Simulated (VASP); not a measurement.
A run of VASP 6.6.1:

The input INCAR:

```
SYSTEM = Li8CaCl10
  ALGO = Normal
  EDIFF = 1E-6
  ENCUT = 520
  GGA = PE
  ISIF = 2
  ISMEAR = 0
  LASPH = .TRUE.
  LCHARG = .FALSE.
  LREAL = Auto
  LWAVE = .FALSE.
  NBANDS = 67
  NELM = 80
  PREC = Accurate
  SIGMA = 0.02
```

Contents of KPOINTS:

```
k-points
0
G
  3 3 3
  0 0 0
```

The input POSCAR:

```
Li8CaCl10
1.0
    7.9028810000      0.0082980000      0.0220390000
   -0.0087100000      7.2531530000     -0.0383940000
    0.0187790000     -0.0358360000      7.4410370000
Li Cl Ca
8 10 1
Direct
    0.4533372403      0.8580287389      0.6034828205
    0.9590997264      0.6784211594      0.5019763230
    0.6361432047      0.3797956520      0.2557092446
    0.1852542183      0.7717951240      0.0134675642
    0.4469784354      0.4799691957      0.8505134748
    0.1439207576      0.0993383015      0.2877096956
    0.7583899864      0.7790116957      0.8915765523
    0.2745053251      0.4518205175      0.4184210947
    0.9307748383      0.3580255251      0.3915474863
    0.7843082244      0.9290096170      0.5968230340
    0.1189826937      0.5712737659      0.7659524258
    0.1944606364      0.7633293574      0.3291264429
    0.9611553332      0.9928751236      0.0252063648
    0.5392320810      0.5372142896      0.5302218528
    0.4647484408      0.8161755345      0.9235261216
    0.7399836983      0.4441228577      0.9544376491
    0.2691511798      0.1403425807      0.5990024666
    0.3527350607      0.3031276074      0.1418181208
    0.9579799521      0.2315138158      0.7423540999
```

Potentials or basis: VASP PAW PBE potentials, release 64 (Li_sv, Cl, Ca_sv).

Run with:

```console
$ cat potpaw_PBE.64/Li_sv/POTCAR potpaw_PBE.64/Cl/POTCAR potpaw_PBE.64/Ca_sv/POTCAR > POTCAR
$ mpirun -np 1 vasp_std > vasp.out
```

Hardware: 1 thread of Intel(R) Xeon(R) Platinum 8488C (Sapphire Rapids), with other jobs on the host.

**Question.** How long does it take, and how much memory?

**Answer.** It took 7.4 min on 1 thread of Intel(R) Xeon(R) Platinum 8488C (Sapphire Rapids), on a shared host, peak memory 0.56 GiB. Counts: scf iterations 16, k points 14.
